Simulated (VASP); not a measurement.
# TiO2 (I4/m) in VASP: single point with r2SCAN

Aim: the single point of TiO2 with r2SCAN.

All numbers are computed with VASP 6.6.1; they aren't measurements. Logs are shortened: lines on timing, memory, paths and dates and some standing lists are left out, and cuts for length are marked.

### 1 The cell of the first run

The structure is tetragonal, space group I4/m (No. 87). The conventional cell has a = 8.697 Å, b = 8.697 Å, c = 3.762 Å, α = 90.00°, β = 90.00°, γ = 90.00°. Ti (site symmetry m) has 6 O at 1.79 to 2.25 Å within 2.4 Å. Within 2.7 Å of O (site symmetry m) lie 4 Ti at 1.95 to 2.25 Å and 5 O at 2.63 to 2.65 Å. O (site symmetry m) has 2 Ti at 1.79 to 1.80 Å within 2.4 Å.

### 2 Single point, r2SCAN

File POSCAR:

```
TiO2
1.0
   -4.3485936917      4.3485936917      1.8812270792
    4.3485936917     -4.3485936917      1.8812270792
    4.3485936917      4.3485936917     -1.8812270792
Ti O
4 8
Direct
    0.2911546990      0.0014884695      0.2926431685
    0.0014884695      0.7088453010      0.7103337705
    0.9985115305      0.2911546990      0.2896662295
    0.7088453010      0.9985115305      0.7073568315
    0.4994074301      0.1512441269      0.6506515570
    0.1605493403      0.8403038423      0.0008531826
    0.1512441269      0.5005925699      0.6518366967
    0.1596961577      0.1605493403      0.3202454980
    0.8403038423      0.8394506597      0.6797545020
    0.8487558731      0.4994074301      0.3481633033
    0.8394506597      0.1596961577      0.9991468174
    0.5005925699      0.8487558731      0.3493484430
```

File INCAR.step1:

```
SYSTEM = TiO2
  ALGO = Normal
  EDIFF = 1E-5
  ENCUT = 660
  GGA = PE
  GGA_COMPAT = .FALSE.
  ISMEAR = -1
  LASPH = .TRUE.
  LCHARG = .FALSE.
  LREAL = .FALSE.
  LWAVE = .TRUE.
  NBANDS = 60
  NELM = 120
  PREC = Accurate
  SIGMA = 0.02
```

File INCAR.step2:

```
SYSTEM = TiO2
  ALGO = Normal
  EDIFF = 1E-6
  ENCUT = 660
  GGA_COMPAT = .FALSE.
  ISIF = 2
  ISMEAR = -1
  ISTART = 1
  LASPH = .TRUE.
  LCHARG = .FALSE.
  LMIXTAU = .TRUE.
  LREAL = .FALSE.
  LWAVE = .FALSE.
  METAGGA = R2SCAN
  NBANDS = 60
  NELM = 120
  PREC = Accurate
  SIGMA = 0.02
```

File KPOINTS:

```
k-points
0
G
  6 6 6
  0 0 0
```

Potentials or basis: VASP PAW PBE potentials, release 64 (Ti_sv, O).

On the command line:

```sh
$ cat potpaw_PBE.64/Ti_sv/POTCAR potpaw_PBE.64/O/POTCAR > POTCAR
$ cp INCAR.step1 INCAR
$ mpirun -np 1 vasp_std > vasp.out
$ cp INCAR.step2 INCAR
$ mpirun -np 1 vasp_std > vasp.out
```

OUTCAR:

```text
SYSTEM = TiO2
   EDIFF = 1E-6
   ENCUT = 660
   ISIF = 2
   ISMEAR = -1
   ISTART = 1
   LASPH = .TRUE.
   LREAL = .FALSE.
   METAGGA = R2SCAN
   NELM = 120
   PREC = Accurate

 ion  position               nearest neighbor table
   1  0.291  0.001  0.293-   8 1.79   6 1.80  10 1.95  10 1.95   5 2.23  12 2.25
   2  0.001  0.709  0.710-   6 1.79   9 1.80   5 1.95   5 1.95   7 2.23  10 2.25
   3  0.999  0.291  0.290-  11 1.79   8 1.80  12 1.95  12 1.95  10 2.23   7 2.25
   4  0.709  0.999  0.707-   9 1.79  11 1.80   7 1.95   7 1.95  12 2.23   5 2.25
   5  0.499  0.151  0.651-   2 1.95   2 1.95   1 2.23   4 2.25
   6  0.161  0.840  0.001-   2 1.79   1 1.80
   7  0.151  0.501  0.652-   4 1.95   4 1.95   2 2.23   3 2.25
   8  0.160  0.161  0.320-   1 1.79   3 1.80
   9  0.840  0.839  0.680-   4 1.79   2 1.80
  10  0.849  0.499  0.348-   1 1.95   1 1.95   3 2.23   2 2.25
  11  0.839  0.160  0.999-   3 1.79   4 1.80
  12  0.501  0.849  0.349-   3 1.95   3 1.95   4 2.23   1 2.25

  LATTYP: Found a body centered tetragonal cell.
 ALAT       =     8.6971873834
 C/A-ratio  =     0.4326058520

  Lattice vectors:

 A1 = (  -4.3485936917,   4.3485936917,   1.8812270792)
 A2 = (   4.3485936917,  -4.3485936917,   1.8812270792)
 A3 = (   4.3485936917,   4.3485936917,  -1.8812270792)

Analysis of symmetry for initial positions (statically):
=====================================================================
 Subroutine PRICEL returns:
 Original cell was already a primitive cell.

 Routine SETGRP: Setting up the symmetry group for a
 body centered tetragonal supercell.

 Subroutine GETGRP returns: Found  8 space group operations
 (whereof  8 operations were pure point group operations)
 out of a pool of 16 trial point group operations.

The static configuration has the point symmetry C_4h.

Analysis of symmetry for dynamics (positions and initial velocities):
=====================================================================
 Subroutine PRICEL returns:
 Original cell was already a primitive cell.

 Routine SETGRP: Setting up the symmetry group for a
 body centered tetragonal supercell.

 Subroutine GETGRP returns: Found  8 space group operations
 (whereof  8 operations were pure point group operations)
 out of a pool of 16 trial point group operations.

The dynamic configuration has the point symmetry C_4h.

 Subroutine INISYM returns: Found  8 space group operations
 (whereof  8 operations are pure point group operations),
 and found     1 'primitive' translations

----------------------------------------------------------------------------------------

                                     Primitive cell

  volume of cell :     142.2980

  direct lattice vectors                    reciprocal lattice vectors
    -4.348593692  4.348593692  1.881227079     0.000000000  0.114979700  0.265783969
     4.348593692 -4.348593692  1.881227079     0.114979700  0.000000000  0.265783969
     4.348593692  4.348593692 -1.881227079     0.114979700  0.114979700  0.000000000

  length of vectors
     6.431139053  6.431139053  6.431139053     0.289588414  0.289588414  0.162605852

  position of ions in fractional coordinates (direct lattice)
     0.291154699  0.001488470  0.292643168
     0.001488470  0.708845301  0.710333771
     0.998511530  0.291154699  0.289666229
     0.708845301  0.998511530  0.707356832
     0.499407430  0.151244127  0.650651557
     0.160549340  0.840303842  0.000853183
     0.151244127  0.500592570  0.651836697
     0.159696158  0.160549340  0.320245498
     0.840303842  0.839450660  0.679754502
     0.848755873  0.499407430  0.348163303
     0.839450660  0.159696158  0.999146817
     0.500592570  0.848755873  0.349348443

  ion indices of the primitive-cell ions
   primitive index   ion index
                 1           1
                 2           2
                 3           3
                 4           4
                 5           5
                 6           6
                 7           7
                 8           8
                 9           9
                10          10
                11          11
                12          12

----------------------------------------------------------------------------------------

 KPOINTS: k-points

Automatic generation of k-mesh.
 Grid dimensions read from file:
 generate k-points for:    6    6    6

 Generating k-lattice:

  Cartesian coordinates                     Fractional coordinates (reciprocal lattice)
     0.000000000  0.019163283  0.044297328     0.166666667  0.000000000  0.000000000
     0.019163283  0.000000000  0.044297328     0.000000000  0.166666667  0.000000000
     0.019163283  0.019163283  0.000000000     0.000000000  0.000000000  0.166666667

  Length of vectors
     0.048264736  0.048264736  0.027100975

  Shift w.r.t. Gamma in fractional coordinates (k-lattice)
     0.000000000  0.000000000  0.000000000

 Subroutine IBZKPT returns following result:
 ===========================================

 Found     36 irreducible k-points:

 Following reciprocal coordinates:
            Coordinates               Weight
  0.000000  0.000000  0.000000      1.000000
  0.166667 -0.000000  0.000000      8.000000
  0.333333  0.000000  0.000000      8.000000
  0.500000  0.000000  0.000000      4.000000
  0.166667  0.166667  0.000000      8.000000
  0.333333  0.166667  0.000000      8.000000
[... 16 lines left out ...]
 -0.333333  0.333333 -0.166667      4.000000
 -0.166667  0.333333  0.166667      8.000000
 [... further k-points ...]
   k-points           NKPTS =     36   k-points in BZ     NKDIM =     36   number of bands    NBANDS=     60
   number of dos      NEDOS =    301   number of ions     NIONS =     12
   total plane-waves  NPLWV = 157464
   dimension x,y,z NGX =    54 NGY =   54 NGZ =   54
   dimension x,y,z NGXF=   108 NGYF=  108 NGZF=  108
   ions per type =               4   8
   NGX,Y,Z   is equivalent  to a cutoff of  13.96, 13.96, 13.96 a.u.
   NGXF,Y,Z  is equivalent  to a cutoff of  27.92, 27.92, 27.92 a.u.
 SYSTEM =  TiO2
   PREC   = accura    normal or accurate (medium, high low for compatibility)
   ISTART =      1    job   : 0-new  1-cont  2-samecut
   ICHARG =      0    charge: 1-file 2-atom 10-const
   ISPIN  =      1    spin polarized calculation?
   LNONCOLLINEAR =      F non collinear calculations
   LSORBIT =      F    spin-orbit coupling
   LASPH  =      T    aspherical Exc in radial PAW
   ENCUT  =  660.0 eV  48.51 Ry    6.96 a.u.  13.47 13.47 13.47*2*pi/ulx,y,z
   NELM   =    120;   NELMIN=  2; NELMDL=  0     # of ELM steps
   EDIFF  = 0.1E-05   stopping-criterion for ELM
   LREAL  =      F    real-space projection
   EDIFFG = 0.1E-04   stopping-criterion for IOM
   NSW    =      0    number of steps for IOM
   IBRION =     -1    ionic relax: 0-MD 1-quasi-New 2-CG
   NFREE  =      0    steps in history (QN), initial steepest desc. (CG)
   ISIF   =      2    stress and relaxation
   ISYM   =      2    0-nonsym 1-usesym 2-fastsym
   POTIM  = 0.5000    time-step for ionic-motion
   TEBEG  =    0.0;   TEEND  =   0.0 temperature during run
   PSTRESS=    0.0 pullay stress
   NELECT =      96.0000    total number of electrons
   NUPDOWN=      -1.0000    fix difference up-down
   EMIN   =  10.00;   EMAX   =-10.00  energy-range for DOS
   EFERMI =   0.00;   METHOD = LEGACY
   ISMEAR =    -1;   SIGMA  =   0.02  broadening in eV -4-tet -1-fermi 0-gaus
   EFERMI_NEDOS =   21; number of points for ismear=-14 and -15
   IALGO  =     38    algorithm
   IMIX   =      4    mixing-type and parameters
     AMIX     =   0.40;   BMIX     =  1.00
     AMIX_MAG =   1.60;   BMIX_MAG =  1.00
  volume/ion in A,a.u.               =      11.86        80.02
  Fermi-wavevector in a.u.,A,eV,Ry     =   1.435817  2.713300 28.049351  2.061569
  Thomas-Fermi vector in A             =   2.555073
   LORBIT       =      0    0 simple, 1 ext, 2 COOP (PROOUT), +10 PAW based schemes
   METAGGA = R2SCAN    functional components
   LHFCALC =     F    Hartree Fock is set to
   AEXX    =    0.0000 exact exchange contribution
   IVDW    =     0    specifies the selected vdW correction
   LEPSILON=     F    determine dielectric tensor
   LRPA    =     F    only Hartree local field effects (RPA)
 non-spin polarized calculation
  energy-cutoff  :      660.00
  volume of cell :      142.30
 maximum number of plane-waves:      5507
 NGX is ok and might be reduce to    54

 number of electron      96.0000001 magnetization

 Free energy of the ion-electron system (eV)
  ---------------------------------------------------
  ext. energy  EPLUGINS =         0.00000000
  ---------------------------------------------------
  free energy    TOTEN  =      -139.18414180 eV

  energy without entropy =     -139.18414180  energy(sigma->0) =     -139.18414180

 E-fermi :   3.1562     XC(G=0): -11.1388

 val. band max:        2.7260644303   @ k =   0.5000   0.5000   0.5000
 cond. band min:       4.8231948936   @ k =   0.0000   0.0000   0.0000
 fundamental gap:      2.0971304632
 Fermi energy:         3.1561778789

 k-point     1 :       0.0000    0.0000    0.0000
  band No.  band energies     occupation
      1     -55.7915      2.00000
      2     -55.7721      2.00000
      3     -55.7721      2.00000
      4     -55.7556      2.00000
      5     -31.1890      2.00000
      6     -31.1629      2.00000
[... 52 lines left out ...]
     59       7.9256      0.00000
     60       8.0165      0.00000

 k-point     2 :       0.1667   -0.0000    0.0000
  band No.  band energies     occupation
      1     -55.7885      2.00000
      2     -55.7715      2.00000
      3     -55.7715      2.00000
      4     -55.7573      2.00000
      5     -31.1781      2.00000
      6     -31.1607      2.00000
[... 52 lines left out ...]
     59       7.7291      0.00000
     60       7.8228      0.00000

 k-point     3 :       0.3333    0.0000    0.0000
  band No.  band energies     occupation
      1     -55.7808      2.00000
      2     -55.7703      2.00000
      3     -55.7702      2.00000
      4     -55.7622      2.00000
      5     -31.1629      2.00000
      6     -31.1592      2.00000
[... 1312 lines left out ...]
     59       7.9292      0.00000
     60       8.0795      0.00000

 k-point    24 :      -0.1667    0.3333    0.1667
  band No.  band energies     occupation
      1     -55.7862      2.00000
      2     -55.7716      2.00000
      3     -55.7715      2.00000
      4     -55.7595      2.00000
      5     -31.1560      2.00000
      6     -31.1429      2.00000
[... 52 lines left out ...]
     59       7.5187      0.00000
     60       7.9174      0.00000

 [... further k-points ...]

------------------------ aborting loop because EDIFF is reached ----------------------------------------

  FORCE on cell =-STRESS in cart. coord.  units (eV):
  Direction    XX          YY          ZZ          XY          YZ          ZX
  --------------------------------------------------------------------------------------
  -------------------------------------------------------------------------------------
  Total        0.7619983      0.7619983      0.7017831      0.0000064      0.0000000      0.0000000
  in kB        8.5795733      8.5795733      7.9015922      0.0000715      0.0000000      0.0000000
  external PRESSURE =       8.3535796 kB  Pullay stress =       0.0000000 kB

 VOLUME and BASIS-vectors are now :
 -----------------------------------------------------------------------------
  energy-cutoff  :      660.00
  volume of cell :      142.30
      direct lattice vectors                 reciprocal lattice vectors
    -4.348593692  4.348593692  1.881227079     0.000000000  0.114979700  0.265783969
     4.348593692 -4.348593692  1.881227079     0.114979700  0.000000000  0.265783969
     4.348593692  4.348593692 -1.881227079     0.114979700  0.114979700  0.000000000

 POSITION                                       TOTAL-FORCE (eV/Angst)
 -----------------------------------------------------------------------------------
      0.01295      2.53223      0.00000        -0.010029      0.139910      0.000000
      6.16496      0.01295      0.00000        -0.139910     -0.010029      0.000000
     -1.81637      4.33565      1.88123         0.139910      0.010029     -0.000000
      4.33565      1.81637      1.88123         0.010029     -0.139910      0.000000
      1.31540      4.34344     -0.00000        -0.021867      0.001240     -0.000000
      2.95969     -2.95227      1.88123        -0.009119      0.019824      0.000000
      4.35375      1.31540      0.00000        -0.001240     -0.021867     -0.000000
      1.39633      1.38891      0.00000         0.019824      0.009119      0.000000
      2.95227      2.95969      1.88123        -0.019824     -0.009119     -0.000000
     -0.00515      3.03320      1.88123         0.001240      0.021867      0.000000
      1.38891      7.30086     -0.00000         0.009119     -0.019824     -0.000000
      3.03320      0.00515      1.88123         0.021867     -0.001240      0.000000
 -----------------------------------------------------------------------------------
    total drift:                               -0.000000     -0.000000      0.000000

  FREE ENERGIE OF THE ION-ELECTRON SYSTEM (eV)
  ---------------------------------------------------
  free  energy   TOTEN  =      -139.1841418029 eV

  energy  without entropy=     -139.1841418029  energy(sigma->0) =     -139.18414180
```

Wall time 89 min (1 thread of Oxide Virtual Turin-like, shared host); peak memory 0.58 GiB.

Results:

- Free energy: -139.1841 eV
- Pressure: 0.8 GPa
- Largest force: 0.140 eV/Å
- Band gap on the k mesh: 2.10 eV (least direct gap 2.80 eV)

Forces on the atoms (eV/Å):
```
Ti  -0.010  0.140  0.000
Ti  -0.140 -0.010  0.000
Ti   0.140  0.010  0.000
Ti   0.010 -0.140  0.000
O   -0.022  0.001  0.000
O   -0.009  0.020  0.000
O   -0.001 -0.022  0.000
O    0.020  0.009  0.000
O   -0.020 -0.009  0.000
O    0.001  0.022  0.000
O    0.009 -0.020  0.000
O    0.022 -0.001  0.000
```

Levels at points of the mesh, in eV from the valence-band top:
```csv
k point,band 44,band 45,band 46,band 47,band 48,band 49,band 50,band 51,band 52,band 53
"(0.00, 0.00, 0.00)",-1.15,-0.96,-0.96,-0.92,-0.71,2.10,3.50,3.50,3.50,3.86
"(0.50, 0.00, 0.00)",-1.05,-0.81,-0.73,-0.67,-0.36,3.28,3.63,3.71,3.77,4.00
"(0.50, 0.50, 0.00)",-1.29,-1.18,-0.95,-0.95,-0.67,2.77,2.99,3.20,3.77,4.08
"(0.50, 0.50, 0.50)",-1.37,-1.26,-1.15,-1.15,0.00,3.34,3.34,3.37,3.55,3.95
```

Caveat: the PAW data sets were made with another functional, which shifts forces and pressure a little. A k mesh can miss the band edges.
